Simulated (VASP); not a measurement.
# Ga2AsP (P3m1) in VASP: settings compared, part 2 of 2

VASP 6.6.1.

## Step 3: Single point, PBE

Input file INCAR:

```
SYSTEM = Ga2AsP
  ALGO = Normal
  EDIFF = 1E-6
  ENCUT = 500
  GGA = PE
  GGA_COMPAT = .FALSE.
  ISIF = 2
  ISMEAR = 0
  LASPH = .TRUE.
  LCHARG = .FALSE.
  LREAL = .FALSE.
  LWAVE = .FALSE.
  NBANDS = 26
  NELM = 120
  PREC = Accurate
  SIGMA = 0.01
```

Input file KPOINTS:

```
k-points
0
G
  6 6 4
  0 0 0
```

Input file POSCAR:

```
Ga2AsP
1.0
    3.9183897683      0.0000000000      0.0000000000
   -1.9591948842      3.3934250813      0.0000000000
    0.0000000000      0.0000000000      6.4588142349
P As Ga
1 1 2
Direct
    0.6666666667      0.3333333333     -0.0001326269
    0.3333333333      0.6666666667      0.4988408438
    0.6666666667      0.3333333333      0.6329185597
    0.3333333333      0.6666666667      0.1183732232
```

Potentials or basis: VASP PAW PBE potentials, release 64 (P, As, Ga_d).

Launch:

```bash
> cat potpaw_PBE.64/P/POTCAR potpaw_PBE.64/As/POTCAR potpaw_PBE.64/Ga_d/POTCAR > POTCAR
> mpirun -np 1 vasp_std > vasp.out
```

OUTCAR:

```text
SYSTEM = Ga2AsP
   EDIFF = 1E-6
   ENCUT = 500
   GGA = PE
   ISIF = 2
   ISMEAR = 0
   LASPH = .TRUE.
   LREAL = .FALSE.
   NELM = 120
   PREC = Accurate

 ion  position               nearest neighbor table
   1  0.667  0.333  1.000-   3 2.37   4 2.39   4 2.39   4 2.39
   2  0.333  0.667  0.499-   3 2.42   3 2.42   3 2.42   4 2.46
   3  0.667  0.333  0.633-   1 2.37   2 2.42   2 2.42   2 2.42
   4  0.333  0.667  0.118-   1 2.39   1 2.39   1 2.39   2 2.46

  LATTYP: Found a hexagonal cell.
 ALAT       =     3.9183897683
 C/A-ratio  =     1.6483337842

  Lattice vectors:

 A1 = (   3.9183897683,   0.0000000000,   0.0000000000)
 A2 = (  -1.9591948842,   3.3934250813,   0.0000000000)
 A3 = (   0.0000000000,   0.0000000000,   6.4588142349)

Analysis of symmetry for initial positions (statically):
=====================================================================
 Subroutine PRICEL returns:
 Original cell was already a primitive cell.

 Routine SETGRP: Setting up the symmetry group for a
 hexagonal supercell.

 Subroutine GETGRP returns: Found  6 space group operations
 (whereof  6 operations were pure point group operations)
 out of a pool of 24 trial point group operations.

The static configuration has the point symmetry C_3v.

Analysis of symmetry for dynamics (positions and initial velocities):
=====================================================================
 Subroutine PRICEL returns:
 Original cell was already a primitive cell.

 Routine SETGRP: Setting up the symmetry group for a
 hexagonal supercell.

 Subroutine GETGRP returns: Found  6 space group operations
 (whereof  6 operations were pure point group operations)
 out of a pool of 24 trial point group operations.

The dynamic configuration has the point symmetry C_3v.

[... 117 lines left out ...]
   EFERMI_NEDOS =   21; number of points for ismear=-14 and -15
   IALGO  =     38    algorithm
   IMIX   =      4    mixing-type and parameters
     AMIX     =   0.40;   BMIX     =  1.00
     AMIX_MAG =   1.60;   BMIX_MAG =  1.00
  volume/ion in A,a.u.               =      21.47       144.89
  Fermi-wavevector in a.u.,A,eV,Ry     =   1.225207  2.315305 20.424140  1.501132
  Thomas-Fermi vector in A             =   2.360253
   LORBIT       =      0    0 simple, 1 ext, 2 COOP (PROOUT), +10 PAW based schemes
   GGA     = PE    functional components
   LHFCALC =     F    Hartree Fock is set to
   AEXX    =    0.0000 exact exchange contribution
   IVDW    =     0    specifies the selected vdW correction
   LEPSILON=     F    determine dielectric tensor
   LRPA    =     F    only Hartree local field effects (RPA)
 non-spin polarized calculation
 Gauss-broadening in eV      SIGMA  =   0.01
  energy-cutoff  :      500.00
  volume of cell :       85.88
 maximum number of plane-waves:      2208
 NGX is ok and might be reduce to    30
   NGX = 15   NGY = 15   NGZ = 23

 number of electron      36.0000020 magnetization

 Free energy of the ion-electron system (eV)
  ---------------------------------------------------
  ext. energy  EPLUGINS =         0.00000000
  ---------------------------------------------------
  free energy    TOTEN  =       -17.27033282 eV

  energy without entropy =      -17.27033282  energy(sigma->0) =      -17.27033282

 E-fermi :   4.5313     XC(G=0):  -9.6871

 val. band max:        4.4313464018   @ k =   0.0000   0.0000   0.0000
 cond. band min:       5.3136742308   @ k =   0.0000   0.0000   0.0000
 fundamental gap:      0.8823278290
 Fermi energy:         4.5312656269

 k-point     1 :       0.0000    0.0000    0.0000
  band No.  band energies     occupation
      1     -10.5671      2.00000
      2     -10.5034      2.00000
      3     -10.5034      2.00000
      4     -10.4321      2.00000
      5     -10.4321      2.00000
      6     -10.4019      2.00000
[... 685 lines left out ...]
     25      12.0152      0.00000
     26      12.0809      0.00000

------------------------ aborting loop because EDIFF is reached ----------------------------------------

  FORCE on cell =-STRESS in cart. coord.  units (eV):
  Direction    XX          YY          ZZ          XY          YZ          ZX
  --------------------------------------------------------------------------------------
  -------------------------------------------------------------------------------------
  Total        1.4566761      1.4566761      1.4225529     -0.0000000      0.0000000      0.0000000
  in kB       27.1753340     27.1753340     26.5387415     -0.0000000      0.0000000      0.0000000
  external PRESSURE =      26.9631365 kB  Pullay stress =       0.0000000 kB

 VOLUME and BASIS-vectors are now :
 -----------------------------------------------------------------------------
  energy-cutoff  :      500.00
  volume of cell :       85.88
      direct lattice vectors                 reciprocal lattice vectors
     3.918389768  0.000000000  0.000000000     0.255206873  0.147343757  0.000000000
    -1.959194884  3.393425081  0.000000000     0.000000000  0.294687514  0.000000000
     0.000000000  0.000000000  6.458814235     0.000000000  0.000000000  0.154827181

 POSITION                                       TOTAL-FORCE (eV/Angst)
 -----------------------------------------------------------------------------------
      1.95919      1.13114      6.45796         0.000000      0.000000      0.014028
     -0.00000      2.26228      3.22192         0.000000      0.000000     -0.026121
      1.95919      1.13114      4.08790        -0.000000      0.000000      0.068054
     -0.00000      2.26228      0.76455        -0.000000     -0.000000     -0.055961
 -----------------------------------------------------------------------------------
    total drift:                                0.000000     -0.000000     -0.000018

  FREE ENERGIE OF THE ION-ELECTRON SYSTEM (eV)
  ---------------------------------------------------
  free  energy   TOTEN  =       -17.2703328167 eV

  energy  without entropy=      -17.2703328167  energy(sigma->0) =      -17.27033282
```

It took 56 s on 1 thread of AMD EPYC (Zen 3), shared host; peak memory 0.19 GiB.

Results:

```yaml
Free_energy: -17.2703 eV
Pressure: 2.7 GPa
Largest_force: 0.068 eV/Å
Band_gap_on_the_k_mesh: 0.88 eV
```

Forces in eV/Å, atoms in the order of the input:
```
P    0.000  0.000  0.014
As   0.000  0.000 -0.026
Ga   0.000  0.000  0.068
Ga   0.000  0.000 -0.056
```

## Step 4: Single point, PBE

Input file INCAR:

```
SYSTEM = Ga2AsP
  PREC = Accurate
  ENCUT = 500
  EDIFF = 1E-6
  ISMEAR = 0
  SIGMA = 0.01
  LREAL = .False.
  LASPH = .True.
  NELM = 120
  ALGO = Normal
  ISIF = 2
  LWAVE = .False.
  LCHARG = .False.
  GGA = PE
  NBANDS = 26
  GGA_COMPAT = .False.
```

Input file KPOINTS:

```
Automatic mesh
0
Gamma
  6 6 2
  0 0 0
```

POSCAR is that of step 3.

Launch:

```bash
> cat potpaw_PBE.64/P/POTCAR potpaw_PBE.64/As/POTCAR potpaw_PBE.64/Ga_d/POTCAR > POTCAR
> mpirun -np 1 vasp_std > vasp.out
```

Wall time 25 s (1 thread of Intel Xeon 8481C, shared host); peak memory 0.2 GiB.

Results (log left out):

```yaml
Free_energy: -17.2844 eV
Pressure: 2.6 GPa
Largest_force: 0.055 eV/Å
Band_gap_on_the_k_mesh: 0.88 eV
```

Forces on the atoms (eV/Å):
```
P    0.000  0.000  0.031
As   0.000  0.000 -0.040
Ga   0.000  0.000  0.055
Ga   0.000  0.000 -0.045
```

Stress tensor (GPa, compression positive):
```
2.70 0.00 0.00
0.00 2.70 0.00
0.00 0.00 2.54
```

Levels at points of the mesh, in eV from the valence-band top:
```csv
k point,band 14,band 15,band 16,band 17,band 18,band 19,band 20,band 21,band 22,band 23
"(0.00, 0.00, 0.00)",-1.41,-1.41,-0.29,0.00,0.00,0.88,1.09,3.45,3.45,3.89
"(0.50, 0.00, 0.00)",-5.84,-4.25,-2.86,-2.54,-1.26,1.31,2.51,3.71,4.49,5.62
"(0.00, 0.00, 0.50)",-4.10,-1.11,-1.11,-0.47,-0.47,1.45,1.95,4.03,4.03,4.51
"(0.50, 0.00, 0.50)",-6.73,-2.42,-2.42,-2.15,-1.95,1.27,1.50,2.73,3.08,6.61
```

Caveat: the k points lie up to 0.49 Å⁻¹ apart.

## Step 5: Single point, LDA

Input file INCAR:

```
SYSTEM = Ga2AsP
PREC = Accurate ; ENCUT = 500
EDIFF = 1E-6 ; ISMEAR = 0
SIGMA = 0.01 ; LREAL = .FALSE.
LASPH = .TRUE. ; NELM = 120
ALGO = Normal ; ISIF = 2
LWAVE = .FALSE. ; LCHARG = .FALSE.
GGA = CA ; NBANDS = 26
GGA_COMPAT = .FALSE.
```

Input file KPOINTS:

```
regular mesh
0
G
  3 3 2
  0 0 0
```

POSCAR is that of step 4.

Potentials or basis: VASP PAW LDA potentials, release 64 (P, As, Ga_d).

Launch:

```bash
> cat potpaw_LDA.64/P/POTCAR potpaw_LDA.64/As/POTCAR potpaw_LDA.64/Ga_d/POTCAR > POTCAR
> mpirun -np 1 vasp_std > vasp.out
```

Wall time 19 s (1 thread of Intel Xeon 8481C, shared host); peak memory 0.17 GiB.

Results (log left out):

| Item | Value |
| --- | --- |
| Free energy | -19.4204 eV |
| Pressure | -1.8 GPa |
| Largest force | 0.041 eV/Å |
| Band gap on the k mesh | 0.69 eV |

Forces in eV/Å, atoms in the order of the input:
```
P    0.000  0.000 -0.028
As   0.000  0.000 -0.040
Ga   0.000  0.000  0.027
Ga   0.000  0.000  0.041
```

Stress tensor (GPa, compression positive):
```
-0.80  0.00  0.00
 0.00 -0.80  0.00
 0.00  0.00 -3.69
```

Levels at points of the mesh, in eV from the valence-band top:
| k point | band 16 | band 17 | band 18 | band 19 | band 20 | band 21 |
| --- | --- | --- | --- | --- | --- | --- |
| (0.00, 0.00, 0.00) | -0.30 | 0.00 | 0.00 | 0.69 | 0.88 | 3.32 |
| (0.00, 0.00, 0.50) | -1.11 | -0.49 | -0.49 | 1.26 | 1.74 | 3.91 |

Caveat: the k points lie up to 0.62 Å⁻¹ apart; semilocal functionals underestimate gaps, and a narrow one can read as zero.

## Step 6: Summary

```csv
level,potentials or basis,k mesh,gap on the mesh (eV),pressure (GPa),largest force (eV/Å)
LDA,"VASP PAW LDA potentials, release 64 (P, As, Ga_d)",6 × 6 × 2,0.74,-2.5,0.02
PBE,"VASP PAW PBE potentials, release 64 (P, As, Ga_d)",6 × 6 × 4,0.88,2.7,0.07
PBE,"VASP PAW PBE potentials, release 64 (P, As, Ga_d)",6 × 6 × 2,0.88,2.6,0.05
LDA,"VASP PAW LDA potentials, release 64 (P, As, Ga_d)",3 × 3 × 2,0.69,-1.8,0.04
```

Alike in all rows: task single point; no spin polarisation; cell as given; cutoff (eV) 500; smearing gaussian 0.01 eV.

Caveats: some runs use coarse meshes; semilocal functionals underestimate gaps, and a narrow one can read as zero (at least some runs).

Total energies depend on the potentials used, so only differences within one code and one set of settings carry meaning.
